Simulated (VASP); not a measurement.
# Te2Mo in VASP: further runs

Runs on Te2Mo. Level: r2SCAN. Tasks: single point.

Program: VASP 6.6.1. These are calculated values, not measurements. Logs are shortened: lines on timing, memory, paths and dates and some standing lists are left out, and cuts for length are marked.

## (1) The cell of the first run

The cell holds a slab with vacuum, 3 atoms: a = 3.419 Å, b = 3.419 Å, c = 31.534 Å, α = 90.00°, β = 90.00°, γ = 120.00°.

## (2) Single point, r2SCAN (strain -4.0%)

Contents of POSCAR:

```
Te2Mo
1.0
    3.4189067130      0.0000000000      0.0000000000
   -1.7094533565      2.9608600667      0.0000000000
    0.0000000000      0.0000000000     31.5341825584
Mo Te
1 2
Direct
    0.3333333333      0.6666666667      0.2854045759
    0.6666666667      0.3333333333      0.3438544772
    0.6666666667      0.3333333333      0.2269546747
```

Contents of INCAR.step1:

```
SYSTEM = Te2Mo
PREC     = Accurate       ! precision mode
ENCUT    = 520            ! plane-wave cutoff, eV
ISMEAR   = 0              ! smearing method
SIGMA    = 0.01           ! smearing width, eV
LREAL    = .False.        ! projectors in reciprocal space
LASPH    = .True.         ! aspherical terms in the spheres
NELM     = 80             ! most SCF steps
LDIPOL   = .True.       
IDIPOL   = 3            
DIPOL    = 0.5 0.5 0.285
NBANDS   = 20             ! bands
GGA      = PE             ! functional
ALGO     = Normal         ! electronic algorithm
EDIFF    = 1E-4           ! SCF threshold, eV
LWAVE    = .True.         ! write WAVECAR
LCHARG   = .False.        ! write CHGCAR
```

Contents of INCAR.step2:

```
SYSTEM = Te2Mo
PREC     = Accurate       ! precision mode
ENCUT    = 520            ! plane-wave cutoff, eV
EDIFF    = 1E-6           ! SCF threshold, eV
ISMEAR   = 0              ! smearing method
SIGMA    = 0.01           ! smearing width, eV
LREAL    = .False.        ! projectors in reciprocal space
LASPH    = .True.         ! aspherical terms in the spheres
NELM     = 80             ! most SCF steps
ALGO     = Normal         ! electronic algorithm
ISIF     = 2              ! what is computed and relaxed
LWAVE    = .False.        ! write WAVECAR
LCHARG   = .True.         ! write CHGCAR
LDIPOL   = .True.       
IDIPOL   = 3            
DIPOL    = 0.5 0.5 0.285
METAGGA  = R2SCAN         ! meta-GGA
LMIXTAU  = .True.       
LELF     = .True.         ! ELF
LVHAR    = .True.       
LVACPOTAV= .True.       
NBANDS   = 20             ! bands
ISTART   = 1
```

Contents of KPOINTS:

```
Automatic mesh
0
Gamma
  12 12 1
  0 0 0
```

Potentials or basis: VASP PAW PBE potentials, release 64 (Mo_sv, Te).

Started as:

```
$ cat potpaw_PBE.64/Mo_sv/POTCAR potpaw_PBE.64/Te/POTCAR > POTCAR
$ cp INCAR.step1 INCAR
$ mpirun -np 1 vasp_std > vasp.out
$ cp INCAR.step2 INCAR
$ mpirun -np 1 vasp_std > vasp.out
```

OUTCAR:

```text
SYSTEM = Te2Mo
   PREC = Accurate
   ENCUT = 520
   EDIFF = 1E-6
   ISMEAR = 0
   LREAL = .False.
   LASPH = .True.
   NELM = 80
   ISIF = 2
   METAGGA = R2SCAN
   ISTART = 1

 ion  position               nearest neighbor table
   1  0.333  0.667  0.285-   3 2.70   3 2.70   3 2.70   2 2.70   2 2.70   2 2.70
   2  0.667  0.333  0.344-   1 2.70   1 2.70   1 2.70
   3  0.667  0.333  0.227-   1 2.70   1 2.70   1 2.70

  LATTYP: Found a hexagonal cell.
 ALAT       =     3.4189067130
 C/A-ratio  =     9.2234697245

  Lattice vectors:

 A1 = (   3.4189067130,   0.0000000000,   0.0000000000)
 A2 = (  -1.7094533565,   2.9608600667,   0.0000000000)
 A3 = (   0.0000000000,   0.0000000000,  31.5341825584)

Analysis of symmetry for initial positions (statically):
=====================================================================
 Subroutine PRICEL returns:
 Original cell was already a primitive cell.

 Routine SETGRP: Setting up the symmetry group for a
 hexagonal supercell.

 Subroutine GETGRP returns: Found 12 space group operations
 (whereof  6 operations were pure point group operations)
 out of a pool of 24 trial point group operations.

The static configuration has the point symmetry C_3v.
 The point group associated with its full space group is D_3h.

Analysis of symmetry for dynamics (positions and initial velocities):
=====================================================================
 Subroutine PRICEL returns:
 Original cell was already a primitive cell.

 Routine SETGRP: Setting up the symmetry group for a
 hexagonal supercell.

 Subroutine GETGRP returns: Found 12 space group operations
 (whereof  6 operations were pure point group operations)
 out of a pool of 24 trial point group operations.

The dynamic configuration has the point symmetry C_3v.
 The point group associated with its full space group is D_3h.

 Subroutine INISYM returns: Found 12 space group operations
 (whereof  6 operations are pure point group operations),
 and found     1 'primitive' translations

----------------------------------------------------------------------------------------

                                     Primitive cell

  volume of cell :     319.2175

  direct lattice vectors                    reciprocal lattice vectors
     3.418906713  0.000000000  0.000000000     0.292491163  0.168869852  0.000000000
    -1.709453357  2.960860067  0.000000000     0.000000000  0.337739703  0.000000000
     0.000000000  0.000000000 31.534182558     0.000000000  0.000000000  0.031711620

  length of vectors
     3.418906713  3.418906713 31.534182558     0.337739703  0.337739703  0.031711620

  position of ions in fractional coordinates (direct lattice)
     0.333333333  0.666666667  0.285404576
     0.666666667  0.333333333  0.343854477
     0.666666667  0.333333333  0.226954675

  ion indices of the primitive-cell ions
   primitive index   ion index
                 1           1
                 2           2
                 3           3

----------------------------------------------------------------------------------------

 KPOINTS: Automatic mesh

Automatic generation of k-mesh.
 Grid dimensions read from file:
 generate k-points for:   12   12    1

 Generating k-lattice:

  Cartesian coordinates                     Fractional coordinates (reciprocal lattice)
     0.024374264  0.014072488  0.000000000     0.083333333 -0.000000000  0.000000000
     0.000000000  0.028144975  0.000000000     0.000000000  0.083333333  0.000000000
     0.000000000  0.000000000  0.031711620     0.000000000  0.000000000  1.000000000

  Length of vectors
     0.028144975  0.028144975  0.031711620

  Shift w.r.t. Gamma in fractional coordinates (k-lattice)
     0.000000000  0.000000000  0.000000000

 Subroutine IBZKPT returns following result:
 ===========================================

 Found     19 irreducible k-points:

 Following reciprocal coordinates:
            Coordinates               Weight
  0.000000  0.000000  0.000000      1.000000
  0.083333  0.000000  0.000000      6.000000
  0.166667  0.000000  0.000000      6.000000
  0.250000 -0.000000  0.000000      6.000000
  0.333333  0.000000  0.000000      6.000000
  0.416667 -0.000000  0.000000      6.000000
[... 11 lines left out ...]
  0.333333  0.250000  0.000000     12.000000
  0.333333  0.333333  0.000000      2.000000
   k-points           NKPTS =     19   k-points in BZ     NKDIM =     19   number of bands    NBANDS=     20
   number of dos      NEDOS =    301   number of ions     NIONS =      3
   total plane-waves  NPLWV = 188160
   dimension x,y,z NGX =    28 NGY =   28 NGZ =  240
   dimension x,y,z NGXF=    56 NGYF=   56 NGZF=  480
   ions per type =               1   2
   NGX,Y,Z   is equivalent  to a cutoff of  13.62, 13.62, 12.65 a.u.
   NGXF,Y,Z  is equivalent  to a cutoff of  27.23, 27.23, 25.31 a.u.
 SYSTEM =  Te2Mo
   PREC   = accura    normal or accurate (medium, high low for compatibility)
   ISTART =      1    job   : 0-new  1-cont  2-samecut
   ICHARG =      0    charge: 1-file 2-atom 10-const
   ISPIN  =      1    spin polarized calculation?
   LNONCOLLINEAR =      F non collinear calculations
   LSORBIT =      F    spin-orbit coupling
   LASPH  =      T    aspherical Exc in radial PAW
   ENCUT  =  520.0 eV  38.22 Ry    6.18 a.u.   6.36  6.36 58.63*2*pi/ulx,y,z
   NELM   =     80;   NELMIN=  2; NELMDL=  0     # of ELM steps
   EDIFF  = 0.1E-05   stopping-criterion for ELM
   LREAL  =      F    real-space projection
   EDIFFG = 0.1E-04   stopping-criterion for IOM
   NSW    =      0    number of steps for IOM
   IBRION =     -1    ionic relax: 0-MD 1-quasi-New 2-CG
   NFREE  =      0    steps in history (QN), initial steepest desc. (CG)
   ISIF   =      2    stress and relaxation
   ISYM   =      2    0-nonsym 1-usesym 2-fastsym
   POTIM  = 0.5000    time-step for ionic-motion
   TEBEG  =    0.0;   TEEND  =   0.0 temperature during run
   PSTRESS=    0.0 pullay stress
   NELECT =      26.0000    total number of electrons
   NUPDOWN=      -1.0000    fix difference up-down
   EMIN   =  10.00;   EMAX   =-10.00  energy-range for DOS
   EFERMI =   0.00;   METHOD = LEGACY
   ISMEAR =     0;   SIGMA  =   0.01  broadening in eV -4-tet -1-fermi 0-gaus
   EFERMI_NEDOS =   21; number of points for ismear=-14 and -15
   IALGO  =     38    algorithm
   IMIX   =      4    mixing-type and parameters
     AMIX     =   0.40;   BMIX     =  1.00
     AMIX_MAG =   1.60;   BMIX_MAG =  1.00
  volume/ion in A,a.u.               =     106.41       718.06
  Fermi-wavevector in a.u.,A,eV,Ry     =   0.709638  1.341022  6.851710  0.503587
  Thomas-Fermi vector in A             =   1.796273
   LORBIT       =      0    0 simple, 1 ext, 2 COOP (PROOUT), +10 PAW based schemes
   METAGGA = R2SCAN    functional components
   LHFCALC =     F    Hartree Fock is set to
   AEXX    =    0.0000 exact exchange contribution
   IVDW    =     0    specifies the selected vdW correction
   LEPSILON=     F    determine dielectric tensor
   LRPA    =     F    only Hartree local field effects (RPA)
 non-spin polarized calculation
 Gauss-broadening in eV      SIGMA  =   0.01
  energy-cutoff  :      520.00
  volume of cell :      319.22
 maximum number of plane-waves:      8651
 NGX is ok and might be reduce to    28
   NGX = 13   NGY = 13   NGZ =117

 dipolmoment           0.000000      0.000000      0.000001 electrons x Angstroem

 number of electron      25.9999999 magnetization

 dipolmoment           0.000000      0.000000     -0.000000 electrons x Angstroem

 Free energy of the ion-electron system (eV)
  ---------------------------------------------------
  ext. energy  EPLUGINS =         0.00000000
  ---------------------------------------------------
  free energy    TOTEN  =       -77.64081938 eV

  energy without entropy =      -77.64081938  energy(sigma->0) =      -77.64081938

 E-fermi :  -1.8216     XC(G=0):  -2.7936

 val. band max:       -1.8823452300   @ k =   0.3333   0.3333   0.0000
 cond. band min:      -0.5773995166   @ k =   0.2500   0.1667   0.0000
 fundamental gap:      1.3049457135
 Fermi energy:        -1.8216237737

 k-point     1 :       0.0000    0.0000    0.0000
  band No.  band energies     occupation
      1     -64.4325      2.00000
      2     -37.9420      2.00000
      3     -37.7166      2.00000
      4     -37.7166      2.00000
      5     -15.4593      2.00000
      6     -14.4988      2.00000
[... 12 lines left out ...]
     19       2.9147      0.00000
     20       3.1330      0.00000

 k-point     2 :       0.0833    0.0000    0.0000
  band No.  band energies     occupation
      1     -64.4314      2.00000
      2     -37.9391      2.00000
      3     -37.7296      2.00000
      4     -37.7196      2.00000
      5     -15.3441      2.00000
      6     -14.4157      2.00000
[... 12 lines left out ...]
     19       3.0400      0.00000
     20       3.2556      0.00000

 k-point     3 :       0.1667    0.0000    0.0000
  band No.  band energies     occupation
      1     -64.4284      2.00000
      2     -37.9312      2.00000
      3     -37.7649      2.00000
      4     -37.7278      2.00000
      5     -15.0073      2.00000
      6     -14.1732      2.00000
[... 12 lines left out ...]
     19       3.4087      0.00000
     20       3.6081      0.00000

 k-point     4 :       0.2500   -0.0000    0.0000
  band No.  band energies     occupation
      1     -64.4243      2.00000
      2     -37.9204      2.00000
      3     -37.8128      2.00000
      4     -37.7390      2.00000
      5     -14.4794      2.00000
      6     -13.7951      2.00000
[... 314 lines left out ...]
 k-point    18 :       0.3333    0.2500    0.0000
  band No.  band energies     occupation
      1     -64.4146      2.00000
      2     -37.8948      2.00000
      3     -37.8744      2.00000
      4     -37.8162      2.00000
      5     -12.6524      2.00000
      6     -12.5240      2.00000
[... 12 lines left out ...]
     19       4.5591      0.00000
     20       5.6917      0.00000

 k-point    19 :       0.3333    0.3333    0.0000
  band No.  band energies     occupation
      1     -64.4140      2.00000
      2     -37.8934      2.00000
      3     -37.8600      2.00000
      4     -37.8385      2.00000
      5     -12.5167      2.00000
      6     -12.4275      2.00000
[... 12 lines left out ...]
     19       3.7038      0.00000
     20       5.8773      0.00000

------------------------ aborting loop because EDIFF is reached ----------------------------------------

 vacuum level on the upper side and lower side of the slab       (xc-potential included)        -0.034        -0.034

  FORCE on cell =-STRESS in cart. coord.  units (eV):
  Direction    XX          YY          ZZ          XY          YZ          ZX
  --------------------------------------------------------------------------------------
  -------------------------------------------------------------------------------------
  Total        3.2590665      3.2590665      0.0908984      0.0000000      0.0000000      0.0000000
  in kB       16.3575060     16.3575060      0.4562263      0.0000000      0.0000000      0.0000000
  external PRESSURE =      11.0570794 kB  Pullay stress =       0.0000000 kB

 VOLUME and BASIS-vectors are now :
 -----------------------------------------------------------------------------
  energy-cutoff  :      520.00
  volume of cell :      319.22
      direct lattice vectors                 reciprocal lattice vectors
     3.418906713  0.000000000  0.000000000     0.292491163  0.168869852  0.000000000
    -1.709453357  2.960860067  0.000000000     0.000000000  0.337739703  0.000000000
     0.000000000  0.000000000 31.534182558     0.000000000  0.000000000  0.031711620

 POSITION                                       TOTAL-FORCE (eV/Angst)
 -----------------------------------------------------------------------------------
     -0.00000      1.97391      9.00000         0.000000     -0.000000     -0.000000
      1.70945      0.98695     10.84317        -0.000000      0.000000      0.027880
      1.70945      0.98695      7.15683         0.000000      0.000000     -0.027880
 -----------------------------------------------------------------------------------
    total drift:                               -0.000000      0.000000     -0.000010

  FREE ENERGIE OF THE ION-ELECTRON SYSTEM (eV)
  ---------------------------------------------------
  free  energy   TOTEN  =       -77.6408193785 eV

  energy  without entropy=      -77.6408193785  energy(sigma->0) =      -77.64081938

 vacuum level on the upper side and lower side of the slab         3.011         3.011
```

Wall time 23 min (1 thread of AMD EPYC 7R13, shared host); peak memory 0.53 GiB.

Results:

- Free energy: -77.6408 eV
- Largest force: 0.028 eV/Å
- Band gap on the k mesh: 1.30 eV (least direct gap 1.51 eV)
- Ionisation potential of the upper face: 4.89 eV

Forces in eV/Å, atoms in the order of the input:
```
Mo   0.000  0.000  0.000
Te   0.000  0.000  0.028
Te   0.000  0.000 -0.028
```

Levels at points of the mesh, in eV from the valence-band top:
```tsv
k point	band 9	band 10	band 11	band 12	band 13	band 14	band 15	band 16	band 17	band 18
(0.00, 0.00, 0.00)	-1.59	-1.59	-0.86	-0.76	-0.76	3.64	3.64	3.92	3.92	4.60
(0.50, 0.00, 0.00)	-3.63	-2.40	-2.08	-0.91	-0.09	1.81	2.02	3.60	4.00	4.45
```

Caveat: the cell differs from its parent crystal (strain -4.0%); the PAW data sets were made with another functional, which shifts forces and pressure a little; spin-orbit coupling is left out, which moves the levels of the heavy elements.

[end of part 1 of 3]
